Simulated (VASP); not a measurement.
# CdS (F-43m) in VASP: single point with PBE

Aim: the single point of CdS with PBE.

Program: VASP 6.6.1. These are calculated values, not measurements. Logs are shortened: lines on timing, memory, paths and dates and some standing lists are left out, and cuts for length are marked.

### 1 The cell of the first run

Symmetry: F-43m, No. 216, cubic system. The conventional cell has a = 5.927 Å, b = 5.927 Å, c = 5.927 Å, α = 90.00°, β = 90.00°, γ = 90.00°. Within 3.4 Å of Cd (site symmetry -43m) lie 4 S at 2.57 Å. Within 3.4 Å of S (site symmetry -43m) lie 4 Cd at 2.57 Å.

### 2 Single point, PBE

Input file INCAR:

```
SYSTEM = CdS
PREC = Accurate ; ENCUT = 500
EDIFF = 1E-6 ; ISMEAR = 0
SIGMA = 0.02 ; LREAL = .False.
LASPH = .True. ; NELM = 120
ALGO = Normal ; ISIF = 2
LWAVE = .False. ; LCHARG = .False.
GGA = PE ; NBANDS = 16
GGA_COMPAT = .False.
```

Input file KPOINTS:

```
Automatic mesh
0
Gamma
  8 8 8
  0 0 0
```

Input file POSCAR:

```
CdS
1.0
    0.0000000000      2.9634773770      2.9634773770
    2.9634773770      0.0000000000      2.9634773770
    2.9634773770      2.9634773770      0.0000000000
Cd S
1 1
Direct
    0.0000000000      0.0000000000      0.0000000000
    0.2500000000      0.2500000000      0.2500000000
```

Potentials or basis: VASP PAW PBE potentials, release 64 (Cd, S).

The run is started by

```
$ cat potpaw_PBE.64/Cd/POTCAR potpaw_PBE.64/S/POTCAR > POTCAR
$ mpirun -np 1 vasp_std > vasp.out
```

OUTCAR:

```text
SYSTEM = CdS
   PREC = Accurate
   ENCUT = 500
   EDIFF = 1E-6
   ISMEAR = 0
   LREAL = .False.
   LASPH = .True.
   NELM = 120
   ISIF = 2
   GGA = PE

 ion  position               nearest neighbor table
   1  0.000  0.000  0.000-   2 2.57   2 2.57   2 2.57   2 2.57
   2  0.250  0.250  0.250-   1 2.57   1 2.57   1 2.57   1 2.57

  LATTYP: Found a face centered cubic cell.
 ALAT       =     5.9269547540

  Lattice vectors:

 A1 = (   0.0000000000,   2.9634773770,   2.9634773770)
 A2 = (   2.9634773770,   0.0000000000,   2.9634773770)
 A3 = (   2.9634773770,   2.9634773770,   0.0000000000)

Analysis of symmetry for initial positions (statically):
=====================================================================
 Subroutine PRICEL returns:
 Original cell was already a primitive cell.

 Routine SETGRP: Setting up the symmetry group for a
 face centered cubic supercell.

 Subroutine GETGRP returns: Found 24 space group operations
 (whereof 24 operations were pure point group operations)
 out of a pool of 48 trial point group operations.

The static configuration has the point symmetry T_d .

Analysis of symmetry for dynamics (positions and initial velocities):
=====================================================================
 Subroutine PRICEL returns:
 Original cell was already a primitive cell.

 Routine SETGRP: Setting up the symmetry group for a
 face centered cubic supercell.

 Subroutine GETGRP returns: Found 24 space group operations
 (whereof 24 operations were pure point group operations)
 out of a pool of 48 trial point group operations.

The dynamic configuration has the point symmetry T_d .

 Subroutine INISYM returns: Found 24 space group operations
 (whereof 24 operations are pure point group operations),
 and found     1 'primitive' translations

----------------------------------------------------------------------------------------

                                     Primitive cell

  volume of cell :      52.0517

  direct lattice vectors                    reciprocal lattice vectors
     0.000000000  2.963477377  2.963477377    -0.168720708  0.168720708  0.168720708
     2.963477377  0.000000000  2.963477377     0.168720708 -0.168720708  0.168720708
     2.963477377  2.963477377  0.000000000     0.168720708  0.168720708 -0.168720708

  length of vectors
     4.190989898  4.190989898  4.190989898     0.292232838  0.292232838  0.292232838

  position of ions in fractional coordinates (direct lattice)
     0.000000000  0.000000000  0.000000000
     0.250000000  0.250000000  0.250000000

  ion indices of the primitive-cell ions
   primitive index   ion index
                 1           1
                 2           2

----------------------------------------------------------------------------------------

 KPOINTS: Automatic mesh

Automatic generation of k-mesh.
 Grid dimensions read from file:
 generate k-points for:    8    8    8

 Generating k-lattice:

  Cartesian coordinates                     Fractional coordinates (reciprocal lattice)
    -0.021090088  0.021090088  0.021090088     0.125000000  0.000000000  0.000000000
     0.021090088 -0.021090088  0.021090088     0.000000000  0.125000000  0.000000000
     0.021090088  0.021090088 -0.021090088     0.000000000  0.000000000  0.125000000

  Length of vectors
     0.036529105  0.036529105  0.036529105

  Shift w.r.t. Gamma in fractional coordinates (k-lattice)
     0.000000000  0.000000000  0.000000000

 Subroutine IBZKPT returns following result:
 ===========================================

 Found     29 irreducible k-points:

 Following reciprocal coordinates:
            Coordinates               Weight
  0.000000  0.000000  0.000000      1.000000
  0.125000  0.000000  0.000000      8.000000
  0.250000  0.000000  0.000000      8.000000
  0.375000  0.000000  0.000000      8.000000
  0.500000  0.000000  0.000000      4.000000
  0.125000  0.125000  0.000000      6.000000
[... 16 lines left out ...]
  0.500000  0.250000  0.125000     48.000000
 -0.375000  0.250000  0.125000     24.000000
 [... further k-points ...]
   k-points           NKPTS =     29   k-points in BZ     NKDIM =     29   number of bands    NBANDS=     16
   number of dos      NEDOS =    301   number of ions     NIONS =      2
   total plane-waves  NPLWV =  32768
   dimension x,y,z NGX =    32 NGY =   32 NGZ =   32
   dimension x,y,z NGXF=    64 NGYF=   64 NGZF=   64
   ions per type =               1   1
   NGX,Y,Z   is equivalent  to a cutoff of  12.69, 12.69, 12.69 a.u.
   NGXF,Y,Z  is equivalent  to a cutoff of  25.39, 25.39, 25.39 a.u.
 SYSTEM =  CdS
   PREC   = accura    normal or accurate (medium, high low for compatibility)
   ISTART =      0    job   : 0-new  1-cont  2-samecut
   ICHARG =      2    charge: 1-file 2-atom 10-const
   ISPIN  =      1    spin polarized calculation?
   LNONCOLLINEAR =      F non collinear calculations
   LSORBIT =      F    spin-orbit coupling
   LASPH  =      T    aspherical Exc in radial PAW
   ENCUT  =  500.0 eV  36.75 Ry    6.06 a.u.   7.64  7.64  7.64*2*pi/ulx,y,z
   NELM   =    120;   NELMIN=  2; NELMDL= -5     # of ELM steps
   EDIFF  = 0.1E-05   stopping-criterion for ELM
   LREAL  =      F    real-space projection
   EDIFFG = 0.1E-04   stopping-criterion for IOM
   NSW    =      0    number of steps for IOM
   IBRION =     -1    ionic relax: 0-MD 1-quasi-New 2-CG
   NFREE  =      0    steps in history (QN), initial steepest desc. (CG)
   ISIF   =      2    stress and relaxation
   ISYM   =      2    0-nonsym 1-usesym 2-fastsym
   POTIM  = 0.5000    time-step for ionic-motion
   TEBEG  =    0.0;   TEEND  =   0.0 temperature during run
   PSTRESS=    0.0 pullay stress
   NELECT =      18.0000    total number of electrons
   NUPDOWN=      -1.0000    fix difference up-down
   EMIN   =  10.00;   EMAX   =-10.00  energy-range for DOS
   EFERMI =   0.00;   METHOD = LEGACY
   ISMEAR =     0;   SIGMA  =   0.02  broadening in eV -4-tet -1-fermi 0-gaus
   EFERMI_NEDOS =   21; number of points for ismear=-14 and -15
   IALGO  =     38    algorithm
   IMIX   =      4    mixing-type and parameters
     AMIX     =   0.40;   BMIX     =  1.00
     AMIX_MAG =   1.60;   BMIX_MAG =  1.00
  volume/ion in A,a.u.               =      26.03       175.63
  Fermi-wavevector in a.u.,A,eV,Ry     =   1.149090  2.171465 17.965240  1.320408
  Thomas-Fermi vector in A             =   2.285762
   LORBIT       =      0    0 simple, 1 ext, 2 COOP (PROOUT), +10 PAW based schemes
   GGA     = PE    functional components
   LHFCALC =     F    Hartree Fock is set to
   AEXX    =    0.0000 exact exchange contribution
   IVDW    =     0    specifies the selected vdW correction
   LEPSILON=     F    determine dielectric tensor
   LRPA    =     F    only Hartree local field effects (RPA)
 non-spin polarized calculation
 Gauss-broadening in eV      SIGMA  =   0.02
  energy-cutoff  :      500.00
  volume of cell :       52.05
 maximum number of plane-waves:      1363
   NGX = 15   NGY = 15   NGZ = 15

 number of electron      18.0000001 magnetization

 Free energy of the ion-electron system (eV)
  ---------------------------------------------------
  ext. energy  EPLUGINS =         0.00000000
  ---------------------------------------------------
  free energy    TOTEN  =        -6.14712734 eV

  energy without entropy =       -6.14712734  energy(sigma->0) =       -6.14712734

 E-fermi :   1.0598     XC(G=0):  -8.9271

 val. band max:        0.9160634580   @ k =   0.0000   0.0000   0.0000
 cond. band min:       1.9591562900   @ k =   0.0000   0.0000   0.0000
 fundamental gap:      1.0430928321
 Fermi energy:         1.0597726617

 k-point     1 :       0.0000    0.0000    0.0000
  band No.  band energies     occupation
      1     -11.1714      2.00000
      2      -6.6516      2.00000
      3      -6.6516      2.00000
      4      -6.6516      2.00000
      5      -6.2346      2.00000
      6      -6.2346      2.00000
[... 8 lines left out ...]
     15      12.3214      0.00000
     16      12.3214      0.00000

 k-point     2 :       0.1250    0.0000    0.0000
  band No.  band energies     occupation
      1     -11.1156      2.00000
      2      -6.6319      2.00000
      3      -6.6319      2.00000
      4      -6.6000      2.00000
      5      -6.2354      2.00000
      6      -6.2354      2.00000
[... 8 lines left out ...]
     15      11.7430      0.00000
     16      12.7110      0.00000

 k-point     3 :       0.2500    0.0000    0.0000
  band No.  band energies     occupation
      1     -10.9803      2.00000
      2      -6.5890      2.00000
      3      -6.5890      2.00000
      4      -6.4207      2.00000
      5      -6.2306      2.00000
      6      -6.2306      2.00000
[... 8 lines left out ...]
     15      11.5104      0.00000
     16      12.1283      0.00000

 k-point     4 :       0.3750    0.0000    0.0000
  band No.  band energies     occupation
      1     -10.8452      2.00000
      2      -6.5560      2.00000
      3      -6.5560      2.00000
      4      -6.2133      2.00000
      5      -6.2133      2.00000
      6      -6.1076      2.00000
[... 8 lines left out ...]
     15      12.3285      0.00000
     16      12.3285      0.00000
[... 324 lines left out ...]
 k-point    22 :       0.3750    0.2500    0.1250
  band No.  band energies     occupation
      1     -10.8810      2.00000
      2      -6.5421      2.00000
      3      -6.5198      2.00000
      4      -6.3642      2.00000
      5      -6.2245      2.00000
      6      -6.1782      2.00000
[... 8 lines left out ...]
     15      12.8207      0.00000
     16      14.6119      0.00000

 k-point    23 :       0.5000    0.2500    0.1250
  band No.  band energies     occupation
      1     -10.7748      2.00000
      2      -6.5110      2.00000
      3      -6.4886      2.00000
      4      -6.2874      2.00000
      5      -6.2048      2.00000
      6      -5.9635      2.00000
[... 8 lines left out ...]
     15      13.5270      0.00000
     16      13.8878      0.00000

 k-point    24 :      -0.3750    0.2500    0.1250
  band No.  band energies     occupation
      1     -10.7314      2.00000
      2      -6.5065      2.00000
      3      -6.4741      2.00000
      4      -6.2551      2.00000
      5      -6.2108      2.00000
      6      -5.7950      2.00000
[... 8 lines left out ...]
     15      13.0857      0.00000
     16      13.9285      0.00000

 [... further k-points ...]

------------------------ aborting loop because EDIFF is reached ----------------------------------------

  FORCE on cell =-STRESS in cart. coord.  units (eV):
  Direction    XX          YY          ZZ          XY          YZ          ZX
  --------------------------------------------------------------------------------------
  -------------------------------------------------------------------------------------
  Total        0.0893762      0.0893762      0.0893762      0.0000000      0.0000000     -0.0000000
  in kB        2.7510457      2.7510457      2.7510457      0.0000000      0.0000000     -0.0000000
  external PRESSURE =       2.7510457 kB  Pullay stress =       0.0000000 kB

 VOLUME and BASIS-vectors are now :
 -----------------------------------------------------------------------------
  energy-cutoff  :      500.00
  volume of cell :       52.05
      direct lattice vectors                 reciprocal lattice vectors
     0.000000000  2.963477377  2.963477377    -0.168720708  0.168720708  0.168720708
     2.963477377  0.000000000  2.963477377     0.168720708 -0.168720708  0.168720708
     2.963477377  2.963477377  0.000000000     0.168720708  0.168720708 -0.168720708

 POSITION                                       TOTAL-FORCE (eV/Angst)
 -----------------------------------------------------------------------------------
      0.00000      0.00000      0.00000         0.000000     -0.000000      0.000000
      1.48174      1.48174      1.48174        -0.000000      0.000000     -0.000000
 -----------------------------------------------------------------------------------
    total drift:                               -0.000000     -0.000000      0.000000

  FREE ENERGIE OF THE ION-ELECTRON SYSTEM (eV)
  ---------------------------------------------------
  free  energy   TOTEN  =        -6.1471273415 eV

  energy  without entropy=       -6.1471273415  energy(sigma->0) =       -6.14712734
```

Run time: 14 s. Hardware: 1 thread of Intel Xeon 8259CL, shared host; peak memory 0.18 GiB.

Results:

* Free energy: -6.1471 eV
* Pressure: 0.3 GPa
* Band gap on the k mesh: 1.04 eV

Levels at points of the mesh, in eV from the valence-band top:
| k point | band 6 | band 7 | band 8 | band 9 | band 10 | band 11 | band 12 | band 13 |
| --- | --- | --- | --- | --- | --- | --- | --- | --- |
| (0.00, 0.00, 0.00) | -7.15 | 0.00 | 0.00 | 0.00 | 1.04 | 6.55 | 6.55 | 6.55 |
| (0.50, 0.00, 0.00) | -6.81 | -4.12 | -0.69 | -0.69 | 2.94 | 7.01 | 7.01 | 7.33 |
| (0.50, 0.50, 0.00) | -6.75 | -3.75 | -1.72 | -1.72 | 3.63 | 4.28 | 9.04 | 10.49 |
